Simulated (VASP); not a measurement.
# Cu (P6/mmm) in VASP: further runs

Cu is run at these levels: revPBE; tasks: single point, relaxation of cell and atoms.

Everything below comes from runs of VASP 6.6.1. Logs are shortened: lines on timing, memory, paths and dates and some standing lists are left out, and cuts for length are marked.

**1. The cell of the first run**

Symmetry: P6/mmm, No. 191, hexagonal system. The conventional cell has a = 4.106 Å, b = 4.106 Å, c = 2.466 Å, α = 90.00°, β = 90.00°, γ = 120.00°. Within 3.3 Å of Cu (site symmetry 6/mmm) lie 14 Cu at 2.47 to 2.67 Å. Within 3.1 Å of Cu (site symmetry -6m2) lie 11 Cu at 2.37 to 2.67 Å.

This isn't the form of Cu at room conditions, which is fcc.

**2. Single point, revPBE (12.00 Å³/atom)**

File INCAR:

```
SYSTEM = Cu
ALGO = Normal
EDIFF = 1E-7
ENCUT = 520
GGA = RE
ISIF = 2
ISMEAR = -1
LASPH = .True.
LCHARG = .True.
LELF = .True.
LREAL = .False.
LVHAR = .True.
LWAVE = .False.
NBANDS = 24
NELM = 80
PREC = Accurate
SIGMA = 0.1
```

File KPOINTS:

```
k-points
0
Gamma
  12 12 16
  0 0 0
```

File POSCAR:

```
Cu
1.0
    4.1055214898      0.0000000000      0.0000000000
   -2.0527607449      3.5554859060      0.0000000000
    0.0000000000      0.0000000000      2.4663523359
Cu
3
Direct
    0.0000000000      1.0000000000      1.0000000000
    0.3333333333      0.6666666667      0.5000000000
    0.6666666667      0.3333333333      0.5000000000
```

Potentials or basis: VASP PAW PBE potentials, release 64 (Cu).

Launch:

```bash
> cat potpaw_PBE.64/Cu/POTCAR > POTCAR
> mpirun -np 1 vasp_std > vasp.out
```

OUTCAR:

```text
SYSTEM = Cu
   EDIFF = 1E-7
   ENCUT = 520
   GGA = RE
   ISIF = 2
   ISMEAR = -1
   LASPH = .True.
   LREAL = .False.
   NELM = 80
   PREC = Accurate

 ion  position               nearest neighbor table
   1  0.000  0.000  0.000-   2 2.67   3 2.67   2 2.67   3 2.67   3 2.67   3 2.67   2 2.67   2 2.67
                             3 2.67   3 2.67   2 2.67   2 2.67
   2  0.333  0.667  0.500-   3 2.37   3 2.37   3 2.37   1 2.67   1 2.67   1 2.67   1 2.67   1 2.67
                             1 2.67
   3  0.667  0.333  0.500-   2 2.37   2 2.37   2 2.37   1 2.67   1 2.67   1 2.67   1 2.67   1 2.67
                             1 2.67

  LATTYP: Found a hexagonal cell.
 ALAT       =     4.1055214898
 C/A-ratio  =     0.6007403303

  Lattice vectors:

 A1 = (   4.1055214898,   0.0000000000,   0.0000000000)
 A2 = (  -2.0527607449,   3.5554859060,   0.0000000000)
 A3 = (   0.0000000000,   0.0000000000,   2.4663523359)

Analysis of symmetry for initial positions (statically):
=====================================================================
 Subroutine PRICEL returns:
 Original cell was already a primitive cell.

 Routine SETGRP: Setting up the symmetry group for a
 hexagonal supercell.

 Subroutine GETGRP returns: Found 24 space group operations
 (whereof 24 operations were pure point group operations)
 out of a pool of 24 trial point group operations.

The static configuration has the point symmetry D_6h.

Analysis of symmetry for dynamics (positions and initial velocities):
=====================================================================
 Subroutine PRICEL returns:
 Original cell was already a primitive cell.

 Routine SETGRP: Setting up the symmetry group for a
 hexagonal supercell.

 Subroutine GETGRP returns: Found 24 space group operations
 (whereof 24 operations were pure point group operations)
 out of a pool of 24 trial point group operations.

The dynamic configuration has the point symmetry D_6h.

 Subroutine INISYM returns: Found 24 space group operations
 (whereof 24 operations are pure point group operations),
 and found     1 'primitive' translations

----------------------------------------------------------------------------------------

                                     Primitive cell

  volume of cell :      36.0017

  direct lattice vectors                    reciprocal lattice vectors
     4.105521490  0.000000000  0.000000000     0.243574416  0.140627755  0.000000000
    -2.052760745  3.555485906  0.000000000     0.000000000  0.281255509  0.000000000
     0.000000000  0.000000000  2.466352336     0.000000000  0.000000000  0.405457073

  length of vectors
     4.105521490  4.105521490  2.466352336     0.281255509  0.281255509  0.405457073

  position of ions in fractional coordinates (direct lattice)
     0.000000000  0.000000000  0.000000000
     0.333333333  0.666666667  0.500000000
     0.666666667  0.333333333  0.500000000

  ion indices of the primitive-cell ions
   primitive index   ion index
                 1           1
                 2           2
                 3           3

----------------------------------------------------------------------------------------

 KPOINTS: k-points

Automatic generation of k-mesh.
 Grid dimensions read from file:
 generate k-points for:   12   12   16

 Generating k-lattice:

  Cartesian coordinates                     Fractional coordinates (reciprocal lattice)
     0.020297868  0.011718980  0.000000000     0.083333333  0.000000000  0.000000000
     0.000000000  0.023437959  0.000000000     0.000000000  0.083333333  0.000000000
     0.000000000  0.000000000  0.025341067     0.000000000  0.000000000  0.062500000

  Length of vectors
     0.023437959  0.023437959  0.025341067

  Shift w.r.t. Gamma in fractional coordinates (k-lattice)
     0.000000000  0.000000000  0.000000000

 Subroutine IBZKPT returns following result:
 ===========================================

 Found    171 irreducible k-points:

 Following reciprocal coordinates:
            Coordinates               Weight
  0.000000  0.000000  0.000000      1.000000
  0.083333 -0.000000  0.000000      6.000000
  0.166667  0.000000  0.000000      6.000000
  0.250000 -0.000000  0.000000      6.000000
  0.333333 -0.000000  0.000000      6.000000
  0.416667 -0.000000  0.000000      6.000000
[... 16 lines left out ...]
  0.250000 -0.000000  0.062500     12.000000
  0.333333 -0.000000  0.062500     12.000000
 [... further k-points ...]
   k-points           NKPTS =    171   k-points in BZ     NKDIM =    171   number of bands    NBANDS=     24
   number of dos      NEDOS =    301   number of ions     NIONS =      3
   total plane-waves  NPLWV =  18432
   dimension x,y,z NGX =    32 NGY =   32 NGZ =   18
   dimension x,y,z NGXF=    64 NGYF=   64 NGZF=   36
   ions per type =               3
   NGX,Y,Z   is equivalent  to a cutoff of  12.96, 12.96, 12.13 a.u.
   NGXF,Y,Z  is equivalent  to a cutoff of  25.92, 25.92, 24.27 a.u.
 SYSTEM =  Cu
   PREC   = accura    normal or accurate (medium, high low for compatibility)
   ISTART =      0    job   : 0-new  1-cont  2-samecut
   ICHARG =      2    charge: 1-file 2-atom 10-const
   ISPIN  =      1    spin polarized calculation?
   LNONCOLLINEAR =      F non collinear calculations
   LSORBIT =      F    spin-orbit coupling
   LASPH  =      T    aspherical Exc in radial PAW
   ENCUT  =  520.0 eV  38.22 Ry    6.18 a.u.   7.63  7.63  4.59*2*pi/ulx,y,z
   NELM   =     80;   NELMIN=  2; NELMDL= -5     # of ELM steps
   EDIFF  = 0.1E-06   stopping-criterion for ELM
   LREAL  =      F    real-space projection
   EDIFFG = 0.1E-05   stopping-criterion for IOM
   NSW    =      0    number of steps for IOM
   IBRION =     -1    ionic relax: 0-MD 1-quasi-New 2-CG
   NFREE  =      0    steps in history (QN), initial steepest desc. (CG)
   ISIF   =      2    stress and relaxation
   ISYM   =      2    0-nonsym 1-usesym 2-fastsym
   POTIM  = 0.5000    time-step for ionic-motion
   TEBEG  =    0.0;   TEEND  =   0.0 temperature during run
   PSTRESS=    0.0 pullay stress
   NELECT =      33.0000    total number of electrons
   NUPDOWN=      -1.0000    fix difference up-down
   EMIN   =  10.00;   EMAX   =-10.00  energy-range for DOS
   EFERMI =   0.00;   METHOD = LEGACY
   ISMEAR =    -1;   SIGMA  =   0.10  broadening in eV -4-tet -1-fermi 0-gaus
   EFERMI_NEDOS =   21; number of points for ismear=-14 and -15
   IALGO  =     38    algorithm
   IMIX   =      4    mixing-type and parameters
     AMIX     =   0.40;   BMIX     =  1.00
     AMIX_MAG =   1.60;   BMIX_MAG =  1.00
  volume/ion in A,a.u.               =      12.00        80.98
  Fermi-wavevector in a.u.,A,eV,Ry     =   1.590274  3.005182 34.408753  2.528972
  Thomas-Fermi vector in A             =   2.688994
   LORBIT       =      0    0 simple, 1 ext, 2 COOP (PROOUT), +10 PAW based schemes
   GGA     = RE    functional components
   LHFCALC =     F    Hartree Fock is set to
   AEXX    =    0.0000 exact exchange contribution
   IVDW    =     0    specifies the selected vdW correction
   LEPSILON=     F    determine dielectric tensor
   LRPA    =     F    only Hartree local field effects (RPA)
 non-spin polarized calculation
  energy-cutoff  :      520.00
  volume of cell :       36.00
 maximum number of plane-waves:       988
 NGX is ok and might be reduce to    32

 number of electron      32.9999970 magnetization

 Free energy of the ion-electron system (eV)
  ---------------------------------------------------
  ext. energy  EPLUGINS =         0.00000000
  ---------------------------------------------------
  free energy    TOTEN  =        -9.81807442 eV

  energy without entropy =       -9.78694198  energy(sigma->0) =       -9.80250820

 E-fermi :   7.5184     XC(G=0): -12.5259

 val. band max:        7.4982611190   @ k =   0.2500   0.2500   0.2500
 cond. band min:       7.5229136797   @ k =   0.2500   0.0833   0.1250
 fundamental gap:      0.0246525607
 Fermi energy:         7.5183576566

 k-point     1 :       0.0000    0.0000    0.0000
  band No.  band energies     occupation
      1      -1.7129      2.00000
      2       3.0297      2.00000
      3       3.9155      2.00000
      4       3.9155      2.00000
      5       3.9729      2.00000
      6       3.9729      2.00000
[... 16 lines left out ...]
     23      22.4999      0.00000
     24      27.8608      0.00000

 k-point     2 :       0.0833   -0.0000    0.0000
  band No.  band energies     occupation
      1      -1.6255      2.00000
      2       3.0321      2.00000
      3       3.6929      2.00000
      4       3.8142      2.00000
      5       3.9090      2.00000
      6       4.1045      2.00000
[... 16 lines left out ...]
     23      22.6223      0.00000
     24      27.8887      0.00000

 k-point     3 :       0.1667    0.0000    0.0000
  band No.  band energies     occupation
      1      -1.3657      2.00000
      2       3.0104      2.00000
      3       3.4295      2.00000
      4       3.7464      2.00000
      5       3.7529      2.00000
      6       4.1418      2.00000
[... 16 lines left out ...]
     23      22.9846      0.00000
     24      27.9660      0.00000

 k-point     4 :       0.2500   -0.0000    0.0000
  band No.  band energies     occupation
      1      -0.9402      2.00000
      2       2.8787      2.00000
      3       3.1718      2.00000
      4       3.5877      2.00000
      5       3.7461      2.00000
      6       4.1071      2.00000
[... 16 lines left out ...]
     23      23.5733      0.00000
     24      27.0063      0.00000

 k-point     5 :       0.3333   -0.0000    0.0000
  band No.  band energies     occupation
      1      -0.3625      2.00000
      2       2.5824      2.00000
      3       2.8086      2.00000
      4       3.5875      2.00000
      5       3.7804      2.00000
      6       4.0298      2.00000
[... 16 lines left out ...]
     23      24.3699      0.00000
     24      24.9363      0.00000

 k-point     6 :       0.4167   -0.0000    0.0000
  band No.  band energies     occupation
      1       0.3435      2.00000
      2       1.9336      2.00000
      3       2.6175      2.00000
      4       3.6824      2.00000
      5       3.8316      2.00000
      6       3.9249      2.00000
[... 16 lines left out ...]
     23      23.3552      0.00000
     24      23.5178      0.00000
[... 379 lines left out ...]
 k-point    21 :       0.0833   -0.0000    0.0625
  band No.  band energies     occupation
      1      -1.5242      2.00000
      2       3.0839      2.00000
      3       3.6911      2.00000
      4       3.7963      2.00000
      5       3.9216      2.00000
      6       4.1021      2.00000
[... 16 lines left out ...]
     23      21.3865      0.00000
     24      29.2750      0.00000

 k-point    22 :       0.1667    0.0000    0.0625
  band No.  band energies     occupation
      1      -1.2655      2.00000
      2       3.0670      2.00000
      3       3.4465      2.00000
      4       3.7426      2.00000
      5       3.7562      2.00000
      6       4.1714      2.00000
[... 16 lines left out ...]
     23      21.7077      0.00000
     24      29.1806      0.00000

 k-point    23 :       0.2500   -0.0000    0.0625
  band No.  band energies     occupation
      1      -0.8419      2.00000
      2       2.9359      2.00000
      3       3.2140      2.00000
      4       3.5914      2.00000
      5       3.7411      2.00000
      6       4.1433      2.00000
[... 16 lines left out ...]
     23      22.2261      0.00000
     24      27.0881      0.00000

 k-point    24 :       0.3333   -0.0000    0.0625
  band No.  band energies     occupation
      1      -0.2672      2.00000
      2       2.6472      2.00000
      3       2.8561      2.00000
      4       3.6012      2.00000
      5       3.7786      2.00000
      6       4.0671      2.00000
[... 16 lines left out ...]
     23      22.9178      0.00000
     24      25.0224      0.00000

 [... further k-points ...]
[... 5 lines left out ...]
  --------------------------------------------------------------------------------------
  -------------------------------------------------------------------------------------
  Total        1.4157235      1.4157235      1.2738188      0.0000000     -0.0000000      0.0000000
  in kB       63.0037797     63.0037797     56.6886144      0.0000000     -0.0000000      0.0000000
  external PRESSURE =      60.8987246 kB  Pullay stress =       0.0000000 kB

 VOLUME and BASIS-vectors are now :
 -----------------------------------------------------------------------------
  energy-cutoff  :      520.00
  volume of cell :       36.00
      direct lattice vectors                 reciprocal lattice vectors
     4.105521490  0.000000000  0.000000000     0.243574416  0.140627755  0.000000000
    -2.052760745  3.555485906  0.000000000     0.000000000  0.281255509  0.000000000
     0.000000000  0.000000000  2.466352336     0.000000000  0.000000000  0.405457073

 POSITION                                       TOTAL-FORCE (eV/Angst)
 -----------------------------------------------------------------------------------
      0.00000      0.00000      0.00000         0.000000      0.000000      0.000000
     -0.00000      2.37032      1.23318         0.000000      0.000000      0.000000
      2.05276      1.18516      1.23318        -0.000000      0.000000     -0.000000
 -----------------------------------------------------------------------------------
    total drift:                               -0.000000      0.000000      0.000000

  FREE ENERGIE OF THE ION-ELECTRON SYSTEM (eV)
  ---------------------------------------------------
  free  energy   TOTEN  =        -9.8180744201 eV

  energy  without entropy=       -9.7869419820  energy(sigma->0) =       -9.80250820
```

It took 86 s on 1 thread of AMD EPYC 9R14 (Zen 4), shared host; peak memory 0.2 GiB.

What came out:

```yaml
Free_energy: -9.8181 eV
Pressure: 6.1 GPa
Band_gap_on_the_k_mesh: zero (an odd number of electrons rules out a gap without spin polarisation)
```

Stress tensor (GPa, compression positive):
```
6.30 0.00 0.00
0.00 6.30 0.00
0.00 0.00 5.67
```

Caveat: the cell stands under pressure; the PAW data sets were made with another functional, which shifts forces and pressure a little.

(Part 1 of 3 ends here.)

The gap in the log of VASP goes by the Fermi energy; the results here count the filled bands.